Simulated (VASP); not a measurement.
A run of VASP 6.6.1:

INCAR

```
SYSTEM = MgSe
PREC = Accurate
ENCUT = 600
EDIFF = 1E-6
ISMEAR = 0
SIGMA = 0.01
LREAL = .False.
LASPH = .True.
NELM = 120
ALGO = Normal
ISIF = 2
LWAVE = .False.
LCHARG = .True.
GGA = CA
LELF = .True.
LVHAR = .True.
NBANDS = 11
GGA_COMPAT = .False.
```

Contents of KPOINTS:

```
Automatic mesh
0
Gamma
  4 4 4
  0 0 0
```

POSCAR

```
MgSe
1.0
    0.0000000000      2.9735406511      2.9735406511
    2.9735406511      0.0000000000      2.9735406511
    2.9735406511      2.9735406511      0.0000000000
Mg Se
1 1
Direct
    0.0000000000      0.0000000000      0.0000000000
    0.2500000000      0.2500000000      0.2500000000
```

Potentials or basis: VASP PAW LDA potentials, release 64 (Mg, Se).

Launch:

```bash
$ cat potpaw_LDA.64/Mg/POTCAR potpaw_LDA.64/Se/POTCAR > POTCAR
$ mpirun -np 1 vasp_std > vasp.out
```

Hardware: 1 thread of AMD EPYC 7R43 64-Core Processor (Zen 3), on a shared host.

Task: Estimate the wall time of this run.

Result: Run time: 6.8 s on 1 thread of AMD EPYC 7R43 64-Core Processor (Zen 3), with other jobs on the host, peak memory 0.13 GiB. Counts: scf iterations 12, k points 8.
